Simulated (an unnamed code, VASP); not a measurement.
# In3GaP4 in VASP and in the unnamed code

```
In Ga P
1.0
     5.83923   -0.01094    0.10565
    -0.01094    5.74966   -0.09158
     0.10565   -0.09158    5.81927
In Ga P
3 1 4
Direct
  0.54318 0.03340 0.51339
  0.49865 0.49309 0.01145
  0.01849 0.50403 0.52315
  0.96189 0.00422 0.99769
  0.21556 0.72719 0.73962
  0.23209 0.23018 0.27406
  0.75662 0.76832 0.20721
  0.77352 0.23957 0.73343
```

Change from the starting cell: cell x1, atoms moved at random (sigma 0.15 Å) and cell strained at random (1.5 %), then relaxed without symmetry.

Alike in both runs: task relaxation of cell and atoms; functional PBE; k mesh 2 × 2 × 2; occupations gaussian, width 0.1 eV; no spin polarisation.

|  | VASP | unnamed code |
| --- | --- | --- |
| version | VASP 6.6.1 | unnamed code |
| potentials or method | VASP PAW PBE potentials, release 64 (In_d, Ga_d, P) | scalar-relativistic, plane waves, PAW |
| plane-wave cutoff (eV) | 600 | 420 |
| valence electrons in the cell | 72 | 72 |

The unnamed code gave:

- gap on the k mesh at the Fermi level, each at its own relaxed structure (eV): 0.60
- relaxed volume (Å³/atom): 24.99
- relaxed length of the cell vector where the two differ most in proportion (Å): 5.847

**Question.** What did VASP give for the same quantities?

**Answer.** gap on the k mesh at the Fermi level, each at its own relaxed structure (eV): 0.59; relaxed volume (Å³/atom): 24.99; relaxed length of the cell vector where the two differ most in proportion (Å): 5.848.

The k mesh is coarse, so the values compare programs but aren't converged.

Time and hardware:

- unnamed code: 8.4 s of wall time on 4 threads of an Arm Neoverse V2, started by `dft run input.yaml --threads 4 --pin off --max-ram 8192MiB --backend cpu --events-out ev --progress --plain --runs-dir out`.

Each time is that of a single run on a host shared with other jobs, which can slow it. The unnamed code's time covers its whole relaxation, of 7 steps. The unnamed code was a development build. These times show the scale of the cost.
